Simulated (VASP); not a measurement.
A run of VASP 6.6.1:

INCAR

```
SYSTEM = SnO2
ALGO     = Normal         ! electronic algorithm
EDIFF    = 1E-6           ! SCF threshold, eV
ENCUT    = 520            ! plane-wave cutoff, eV
GGA      = CA             ! functional
ISIF     = 2              ! what is computed and relaxed
ISMEAR   = 0              ! smearing method
LASPH    = .TRUE.         ! aspherical terms in the spheres
LCHARG   = .FALSE.        ! write CHGCAR
LREAL    = .FALSE.        ! projectors in reciprocal space
LWAVE    = .FALSE.        ! write WAVECAR
NBANDS   = 35             ! bands
NELM     = 80             ! most SCF steps
PREC     = Accurate       ! precision mode
SIGMA    = 0.02           ! smearing width, eV
```

File KPOINTS:

```
k-points
0
G
  6 6 8
  0 0 0
```

File POSCAR:

```
SnO2
1.0
    4.4790912913      0.0000000000      0.0000000000
    0.0000000000      4.6211417360      0.0000000000
    0.0000000000      0.0000000000      3.1281461519
Sn O
2 4
Direct
    0.5000000000      0.5000000000      0.5000000000
    0.0000000000      0.0000000000      0.0000000000
    0.2704763908      0.3393774681      0.0000000000
    0.7704763908      0.1606225319      0.5000000000
    0.2295236092      0.8393774681      0.5000000000
    0.7295236092      0.6606225319      0.0000000000
```

Potentials or basis: VASP PAW LDA potentials, release 64 (Sn_d, O).

Run with:

```bash
$ cat potpaw_LDA.64/Sn_d/POTCAR potpaw_LDA.64/O/POTCAR > POTCAR
$ mpirun -np 1 vasp_std > vasp.out
```

Hardware: 1 thread of Intel(R) Xeon(R) Platinum 8259CL CPU @ 2.50GHz (Skylake/Cascade Lake) (shared host).

Question: How long does it take, and how much memory?

Answer: Wall time 2.1 min on 1 thread of Intel(R) Xeon(R) Platinum 8259CL CPU @ 2.50GHz (Skylake/Cascade Lake), with other jobs on the host, peak memory 0.25 GiB. Counts: scf iterations 14, k points 80.
